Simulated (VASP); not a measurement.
Set up this calculation in VASP 6.6.1, as the native input.

- Task: relaxation of shape and atoms at fixed volume
- Functional: r2SCAN
- Potentials or basis: VASP PAW PBE potentials, release 64 (Cd, S)
- Cutoff: 600 eV
- k mesh: 9 × 9 × 4
- Occupations: gaussian, width 0.02 eV
- Spin: no spin polarisation
- Dipole correction: no
- Further INCAR settings: ALGO = Normal; EDIFF = 1e-06; IBRION = 2; EDIFFG = -0.01; NSW = 50; ISIF = 4

CdS:

```
CELL_PARAMETERS angstrom
4.12177 0.00000 0.00000
-2.06089 3.56956 0.00000
0.00000 0.00000 6.69773
ATOMIC_POSITIONS crystal
Cd 0.33333 0.66667 0.99903
Cd 0.66667 0.33333 0.49903
S 0.33333 0.66667 0.37597
S 0.66667 0.33333 0.87597
```

The input as run:

POSCAR

```
CdS
1.0
    4.1217737737      0.0000000000      0.0000000000
   -2.0608868869      3.5695607967      0.0000000000
    0.0000000000      0.0000000000      6.6977342153
Cd S
2 2
Direct
    0.3333333333      0.6666666667     -0.0009655226
    0.6666666667      0.3333333333      0.4990344774
    0.3333333333      0.6666666667      0.3759655226
    0.6666666667      0.3333333333      0.8759655226
```

INCAR.step1

```
SYSTEM = CdS
  PREC = Accurate
  ENCUT = 600
  ISMEAR = 0
  SIGMA = 0.02
  LREAL = .FALSE.
  LASPH = .TRUE.
  NELM = 80
  GGA = PE
  ALGO = Normal
  EDIFF = 1E-4
  LWAVE = .TRUE.
  LCHARG = .FALSE.
```

INCAR.step2

```
SYSTEM = CdS
  PREC = Accurate
  ENCUT = 600
  EDIFF = 1E-6
  ISMEAR = 0
  SIGMA = 0.02
  LREAL = .FALSE.
  LASPH = .TRUE.
  NELM = 80
  ALGO = Normal
  ISIF = 4
  LWAVE = .FALSE.
  LCHARG = .FALSE.
  METAGGA = R2SCAN
  LMIXTAU = .TRUE.
  IBRION = 2
  NSW = 50
  EDIFFG = -0.01
  ISTART = 1
```

KPOINTS

```
Automatic mesh
0
G
  9 9 4
  0 0 0
```

Potentials or basis: VASP PAW PBE potentials, release 64 (Cd, S).

Launch:

```bash
$ cat potpaw_PBE.64/Cd/POTCAR potpaw_PBE.64/S/POTCAR > POTCAR
$ cp INCAR.step1 INCAR
$ mpirun -np 1 vasp_std > vasp.out
$ cp INCAR.step2 INCAR
$ mpirun -np 1 vasp_std > vasp.out
```

It gave:

| Property | Result |
| --- | --- |
| Pressure after relaxing | 2.3 GPa |
| Largest force after relaxing | 0.003 eV/Å |
| Band gap on the k mesh | 1.70 eV |

Caveat: the relaxation stopped at its first step, so nothing moved; the PAW data sets were made with another functional, which shifts forces and pressure a little.

It took 9.4 min on 1 thread of AMD EPYC (Zen 3), on a shared host, peak memory 0.29 GiB.
